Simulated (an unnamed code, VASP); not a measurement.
## Pt in VASP and in the unnamed code

```xyz
2
Lattice="2.6510 0.0000 0.0000 -1.3255 2.2958 0.0000 0.0000 0.0000 4.7654" Properties=species:S:1:pos:R:3 pbc="T T T"
Pt    1.3255    0.7653    3.5740
Pt    0.0000    1.5305    1.1913
```

Change from the starting cell: strain -0.030 along x and y, +0.000 along z, atoms carried along.

Alike in both runs: task single point; functional r2SCAN; k mesh 24 × 24 × 12; occupations gaussian, width 0.15 eV; no spin polarisation.

|  | VASP | unnamed code |
| --- | --- | --- |
| version | VASP 6.6.1 | unnamed code |
| potentials or method | VASP PAW PBE potentials, release 64 (Pt) | scalar-relativistic, plane waves, PAW |
| plane-wave cutoff (eV) | 520 | 500 |
| valence electrons in the cell | 20 | 36 |

VASP gave:

```
gap on the k mesh at the Fermi level (eV)                     : none
pressure (GPa)                                                : 21.9
traceless stress, the component that is largest in VASP (GPa) : -9.59
```

Problem. What did the unnamed code give for the same quantities?

Solution. gap on the k mesh at the Fermi level (eV): none; pressure (GPa): 20.8; traceless stress, the component that is largest in VASP (GPa): -9.21.

VASP's potentials were made for PBE, not for r2SCAN. A gap of «none» marks a metal or a gap that the smearing closes. VASP's potentials hold 20 valence electrons a cell and the unnamed code's 36, so a difference there can come from the potentials and not from the codes.

Spin-orbit coupling is off throughout.

How long it took:

|  | VASP | unnamed code |
| --- | --- | --- |
| wall time | not given | 8.1 s |
| run on | 1 core | 2 threads |
| processor | Intel Xeon 8259CL | Intel Xeon 6975P-C (Granite Rapids) |
| launch command | `mpirun -np 1 vasp_std > vasp.out` | `dft run input.yaml --threads 2 --pin off --max-ram 5120MiB --backend cpu --events-out ev --progress --plain --runs-dir out` |

Each time is that of a single run on a host shared with other jobs, which can slow it. A time includes anything else that the run computed. The unnamed code was a development build.
